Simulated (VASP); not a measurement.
# SiRu2 (P-6m2) in VASP: single point with PBE

Aim: the single point of SiRu2 with PBE.

All numbers are computed with VASP 6.6.1; they aren't measurements. Logs are shortened: lines on timing, memory, paths and dates and some standing lists are left out, and cuts for length are marked.

### 1 The cell of the first run

It takes space group P-6m2 (No. 187, hexagonal). Conventional cell: a = 3.311 Å, b = 3.311 Å, c = 5.197 Å, α = 90.00°, β = 90.00°, γ = 120.00°. Within 3.4 Å of Si (site symmetry -6m2) lie 6 Ru at 2.45 Å and 6 Si at 3.31 Å. Ru (site symmetry 3m) has 1 Ru at 2.14 Å and 3 Si at 2.45 Å within 2.8 Å.

The cell was generated, and may not be a known phase.

### 2 Single point, PBE

The input, INCAR:

```
  PREC = Accurate
  ENCUT = 560
  EDIFF = 1E-6
  ISMEAR = 0
  SIGMA = 0.1
  LREAL = False
  LASPH = True
  NELM = 120
  ALGO = Normal
  ISIF = 2
  LWAVE = False
  LCHARG = False
  GGA = PE
  NBANDS = 25
  GGA_COMPAT = False
```

The input, KPOINTS:

```
regular mesh
0
Gamma
  6 6 4
```

The input, POSCAR:

```
SiRu2
1.0
    3.3107035600      0.0000000000      0.0000000000
   -1.6553517800      2.8671533900      0.0000000000
    0.0000000000      0.0000000000      5.1966848700
Si Ru
1 2
Direct
    0.6666666700      0.3333333300      0.5000000000
    0.3333333300      0.6666666700      0.2056766900
    0.3333333300      0.6666666700      0.7943233100
```

Potentials or basis: VASP PAW PBE potentials, release 64 (Si, Ru_sv).

On the command line:

```sh
cat potpaw_PBE.64/Si/POTCAR potpaw_PBE.64/Ru_sv/POTCAR > POTCAR
mpirun -np 1 vasp_std > vasp.out
```

OUTCAR:

```text
PREC = Accurate
   ENCUT = 560
   EDIFF = 1E-6
   ISMEAR = 0
   LREAL = False
   LASPH = True
   NELM = 120
   ISIF = 2
   GGA = PE

 ion  position               nearest neighbor table
   1  0.667  0.333  0.500-   2 2.45   3 2.45   2 2.45   3 2.45   2 2.45   3 2.45
   2  0.333  0.667  0.206-   3 2.14   1 2.45   1 2.45   1 2.45
   3  0.333  0.667  0.794-   2 2.14   1 2.45   1 2.45   1 2.45

  LATTYP: Found a hexagonal cell.
 ALAT       =     3.3107035600
 C/A-ratio  =     1.5696617881

  Lattice vectors:

 A1 = (   3.3107035600,   0.0000000000,   0.0000000000)
 A2 = (  -1.6553517800,   2.8671533900,   0.0000000000)
 A3 = (   0.0000000000,   0.0000000000,   5.1966848700)

Analysis of symmetry for initial positions (statically):
=====================================================================
 Subroutine PRICEL returns:
 Original cell was already a primitive cell.

 Routine SETGRP: Setting up the symmetry group for a
 hexagonal supercell.

 Subroutine GETGRP returns: Found 12 space group operations
 (whereof 12 operations were pure point group operations)
 out of a pool of 24 trial point group operations.

The static configuration has the point symmetry D_3h.

Analysis of symmetry for dynamics (positions and initial velocities):
=====================================================================
 Subroutine PRICEL returns:
 Original cell was already a primitive cell.

 Routine SETGRP: Setting up the symmetry group for a
 hexagonal supercell.

 Subroutine GETGRP returns: Found 12 space group operations
 (whereof 12 operations were pure point group operations)
 out of a pool of 24 trial point group operations.

The dynamic configuration has the point symmetry D_3h.

 Subroutine INISYM returns: Found 12 space group operations
 (whereof 12 operations are pure point group operations),
 and found     1 'primitive' translations

----------------------------------------------------------------------------------------

                                     Primitive cell

  volume of cell :      49.3285

  direct lattice vectors                    reciprocal lattice vectors
     3.310703560  0.000000000  0.000000000     0.302050601  0.174388996  0.000000000
    -1.655351780  2.867153390  0.000000000     0.000000000  0.348777991  0.000000000
     0.000000000  0.000000000  5.196684870     0.000000000  0.000000000  0.192430371

  length of vectors
     3.310703560  3.310703562  5.196684870     0.348777992  0.348777991  0.192430371
[... 72 lines left out ...]
   ICHARG =      2    charge: 1-file 2-atom 10-const
   ISPIN  =      1    spin polarized calculation?
   LNONCOLLINEAR =      F non collinear calculations
   LSORBIT =      F    spin-orbit coupling
   LASPH  =      T    aspherical Exc in radial PAW
   ENCUT  =  560.0 eV  41.16 Ry    6.42 a.u.   6.39  6.39 10.03*2*pi/ulx,y,z
   NELM   =    120;   NELMIN=  2; NELMDL= -5     # of ELM steps
   EDIFF  = 0.1E-05   stopping-criterion for ELM
   LREAL  =      F    real-space projection
   EDIFFG = 0.1E-04   stopping-criterion for IOM
   NSW    =      0    number of steps for IOM
[... 5 lines left out ...]
   TEBEG  =    0.0;   TEEND  =   0.0 temperature during run
   PSTRESS=    0.0 pullay stress
   NELECT =      36.0000    total number of electrons
   NUPDOWN=      -1.0000    fix difference up-down
   EMIN   =  10.00;   EMAX   =-10.00  energy-range for DOS
   EFERMI =   0.00;   METHOD = LEGACY
   ISMEAR =     0;   SIGMA  =   0.10  broadening in eV -4-tet -1-fermi 0-gaus
   EFERMI_NEDOS =   21; number of points for ismear=-14 and -15
   IALGO  =     38    algorithm
   IMIX   =      4    mixing-type and parameters
     AMIX     =   0.40;   BMIX     =  1.00
     AMIX_MAG =   1.60;   BMIX_MAG =  1.00
  volume/ion in A,a.u.               =      16.44       110.96
  Fermi-wavevector in a.u.,A,eV,Ry     =   1.473929  2.785321 29.558190  2.172466
  Thomas-Fermi vector in A             =   2.588762
   LORBIT       =      0    0 simple, 1 ext, 2 COOP (PROOUT), +10 PAW based schemes
   GGA     = PE    functional components
   LHFCALC =     F    Hartree Fock is set to
   AEXX    =    0.0000 exact exchange contribution
   IVDW    =     0    specifies the selected vdW correction
   LEPSILON=     F    determine dielectric tensor
   LRPA    =     F    only Hartree local field effects (RPA)
 non-spin polarized calculation
 Gauss-broadening in eV      SIGMA  =   0.10
  energy-cutoff  :      560.00
  volume of cell :       49.33
 maximum number of plane-waves:      1512
 NGX is ok and might be reduce to    28
   NGX = 13   NGY = 13   NGZ = 21

 number of electron      36.0000007 magnetization

 Free energy of the ion-electron system (eV)
  ---------------------------------------------------
  ext. energy  EPLUGINS =         0.00000000
  ---------------------------------------------------
  free energy    TOTEN  =       -22.34380452 eV

  energy without entropy =      -22.31901855  energy(sigma->0) =      -22.33141153

 E-fermi :  10.1620     XC(G=0): -12.0333

 val. band max:       10.1376058567   @ k =   0.3333  -0.0000   0.5000
 cond. band min:      10.1673907946   @ k =   0.3333   0.1667   0.0000
 fundamental gap:      0.0297849379
 Fermi energy:        10.1619566573

 k-point     1 :       0.0000    0.0000    0.0000
  band No.  band energies     occupation
      1     -62.5635      2.00000
      2     -62.1938      2.00000
      3     -33.8014      2.00000
      4     -32.3081      2.00000
      5     -32.3081      2.00000
      6     -32.0515      2.00000
[... 577 lines left out ...]
     24      14.2389      0.00000
     25      20.8176      0.00000

------------------------ aborting loop because EDIFF is reached ----------------------------------------

  FORCE on cell =-STRESS in cart. coord.  units (eV):
  Direction    XX          YY          ZZ          XY          YZ          ZX
  --------------------------------------------------------------------------------------
  -------------------------------------------------------------------------------------
  Total       -4.4401014     -4.4401014      8.7844961      0.0000000     -0.0000000     -0.0000000
  in kB     -144.2134837   -144.2134840    285.3184353      0.0000000     -0.0000000     -0.0000000
  external PRESSURE =      -1.0361775 kB  Pullay stress =       0.0000000 kB

 VOLUME and BASIS-vectors are now :
 -----------------------------------------------------------------------------
  energy-cutoff  :      560.00
  volume of cell :       49.33
      direct lattice vectors                 reciprocal lattice vectors
     3.310703560  0.000000000  0.000000000     0.302050601  0.174388996  0.000000000
    -1.655351780  2.867153390  0.000000000     0.000000000  0.348777991  0.000000000
     0.000000000  0.000000000  5.196684870     0.000000000  0.000000000  0.192430371

 POSITION                                       TOTAL-FORCE (eV/Angst)
 -----------------------------------------------------------------------------------
      1.65535      0.95572      2.59834        -0.000000     -0.000000      0.000000
     -0.00000      1.91144      1.06884         0.000000     -0.000000      3.852595
     -0.00000      1.91144      4.12785        -0.000000      0.000000     -3.852595
 -----------------------------------------------------------------------------------
    total drift:                                0.000111     -0.000064     -0.000000

  FREE ENERGIE OF THE ION-ELECTRON SYSTEM (eV)
  ---------------------------------------------------
  free  energy   TOTEN  =       -22.3438045212 eV

  energy  without entropy=      -22.3190185472  energy(sigma->0) =      -22.33141153
```

OSZICAR:

```text
N       E                     dE             d eps       ncg     rms          rms(c)
DAV:   1     0.466446193633E+03    0.46645E+03   -0.24056E+04  1090   0.161E+03
DAV:   2    -0.825140858290E+01   -0.47470E+03   -0.46184E+03  1225   0.507E+02
DAV:   3    -0.233781034747E+02   -0.15127E+02   -0.14801E+02  1279   0.975E+01
DAV:   4    -0.235765301512E+02   -0.19843E+00   -0.19778E+00  1203   0.119E+01
DAV:   5    -0.235795591620E+02   -0.30290E-02   -0.30269E-02  1288   0.153E+00    0.250E+01
DAV:   6    -0.225418295920E+02    0.10377E+01   -0.66722E+00  1165   0.205E+01    0.537E+00
DAV:   7    -0.223685540747E+02    0.17328E+00   -0.10899E+00  1162   0.853E+00    0.552E+00
DAV:   8    -0.223442119641E+02    0.24342E-01   -0.69014E-02  1121   0.225E+00    0.729E-01
DAV:   9    -0.223437300458E+02    0.48192E-03   -0.47244E-03  1243   0.546E-01    0.211E-01
DAV:  10    -0.223438094327E+02   -0.79387E-04   -0.42168E-04  1139   0.179E-01    0.770E-02
DAV:  11    -0.223438042902E+02    0.51424E-05   -0.93002E-05  1182   0.851E-02    0.208E-02
DAV:  12    -0.223438045212E+02   -0.23091E-06   -0.38869E-06  1013   0.180E-02
   1 F= -.22343805E+02 E0= -.22331412E+02  d E =-.247860E-01
```

Run time: 11 s. Hardware: 1 thread of Intel Xeon 6975P-C (Granite Rapids), shared host; peak memory 0.18 GiB.

What came out:

```yaml
Free_energy: -22.3438 eV
Pressure: -0.1 GPa
Largest_force: 3.853 eV/Å
Band_gap_on_the_k_mesh: zero (bands 18 and 19 overlap by 1.39 eV)
```

Forces in eV/Å, atoms in the order of the input:
```
Si   0.000  0.000  0.000
Ru   0.000  0.000  3.853
Ru   0.000  0.000 -3.853
```

Caveat: the k points lie up to 0.37 Å⁻¹ apart, too coarse for converged energies and pressures of a metal; forces of over 1 eV/Å act on the atoms, so gaps and moduli don't describe the material at rest.

The gap in the log of VASP goes by the Fermi energy; the results here count the filled bands.